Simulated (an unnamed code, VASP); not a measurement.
# Ni2Cl: VASP beside the unnamed code

```xyz
3
Lattice="4.1388 0.0000 0.0000 -2.0694 3.5843 0.0000 0.0000 0.0000 3.6255" Properties=species:S:1:pos:R:3 pbc="T T T"
Ni    0.0000    2.3895    1.8127
Ni    2.0694    1.1948    1.8127
Cl    0.0000    0.0000    0.0000
```

Change from the starting cell: species swapped into the LaCu2 type (P6/mmm, No. 191).

Alike in both runs: task relaxation of cell and atoms; functional PBE; k mesh 6 × 6 × 6; occupations gaussian, width 0.1 eV; collinear spin.

|  | VASP | unnamed code |
| --- | --- | --- |
| version | VASP 6.6.1 | unnamed code |
| potentials or method | VASP PAW PBE potentials, release 64 (Ni, Cl), cutoff 600 eV | scalar-relativistic, plane waves, PAW |
| valence electrons in the cell | 27 | 43 |

The unnamed code gave:

```
gap on the k mesh at the Fermi level, each at its own relaxed structure (eV) : none
net moment per atom (μB)                                                     : 0.44
size of the moment on the site where the two differ most (μB)                : 0.70
relaxed volume (Å³/atom)                                                     : 14.33
relaxed length of the cell vector where the two differ most in proportion (Å)              : 2.947
```

What did VASP give for the same quantities?

gap on the k mesh at the Fermi level, each at its own relaxed structure (eV): none; net moment per atom (μB): 0.44; size of the moment on the site where the two differ most (μB): 0.68; relaxed volume (Å³/atom): 14.30; relaxed length of the cell vector where the two differ most in proportion (Å): 2.937.

Site moments also hang on the region over which each program counts them. A gap of «none» marks a metal or a gap that the smearing closes. VASP's potentials hold 27 valence electrons a cell and the unnamed code's 43, so a difference there can come from the potentials and not from the codes.

Noted on VASP's run: the volume moved by over 15 %.

Cost of the runs:

|  | VASP | unnamed code |
| --- | --- | --- |
| wall time | not given | 39 s |
| run on | 1 core | 1 thread |
| processor | Intel Xeon 8259CL | Arm Neoverse V2 |
| launch command | `mpirun -np 1 vasp_std > vasp.out` | `dft run input.yaml --threads 1 --pin off --max-ram 2560MiB --backend cpu --events-out ev --progress --plain --runs-dir out` |

Each run was timed once on a shared host, so it is rough. The unnamed code's time covers its whole relaxation, of 7 steps. The unnamed code was a development build.
